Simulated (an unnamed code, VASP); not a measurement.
**K: VASP beside the unnamed code**

File INCAR:

```
SYSTEM = K
PREC = Accurate ; ENCUT = 520
EDIFF = 1E-6 ; ISMEAR = 0
SIGMA = 0.15 ; LREAL = .FALSE.
LASPH = .TRUE. ; NELM = 80
ALGO = Normal ; ISIF = 2
LWAVE = .FALSE. ; LCHARG = .FALSE.
GGA = PE ; IVDW = 12
NBANDS = 10
```

Contents of KPOINTS:

```
Automatic mesh
0
G
  12 12 12
  0 0 0
```

File POSCAR:

```
K
1.0
    0.0000000000      3.3579540898      3.3918728180
    3.3918728180      0.0000000000      3.3918728180
    3.3918728180      3.3579540898      0.0000000000
K
1
Direct
    0.0000000000      0.0000000000      0.0000000000
```

Input for the unnamed code:

```yaml
crystal:
  lattice:
    - [0.0, 3.3579540898, 3.391872818]
    - [3.391872818, 0.0, 3.391872818]
    - [3.391872818, 3.3579540898, 0.0]
  atoms:
    - { symbol: K, position: [0.0, 0.0, 0.0] }
basis:
  ecutwfc: 420
kpoints:
  mp_grid: { grid: [12, 12, 12] }
hamiltonian:
  xc: pbe
  dispersion: d3bj
scf:
  occupations: { method: gaussian, width: 0.15 }
output:
  forces: true
  stress: true
  eigenvalues: true
```

Change from the starting cell: strain -0.0100 x Voigt [0, 1, 0, 0, 0, 0], atoms carried along.

Alike in both runs: task single point; functional PBE; dispersion D3(BJ); k mesh 12 × 12 × 12; occupations gaussian, width 0.15 eV; no spin polarisation.

|  | VASP | unnamed code |
| --- | --- | --- |
| version | VASP 6.6.1 | unnamed code |
| potentials or method | VASP PAW PBE potentials, release 64 (K_sv) | scalar-relativistic, plane waves, PAW |
| plane-wave cutoff (eV) | 520 | 420 |
| valence electrons in the cell | 9 | 9 |

|  | VASP | unnamed code | unnamed code less VASP |
| --- | --- | --- | --- |
| gap on the k mesh at the Fermi level (eV) | none | none | - |
| pressure (GPa) | -0.4 | -0.4 | +0.01 |

A gap of «none» marks a metal or a gap that the smearing closes.
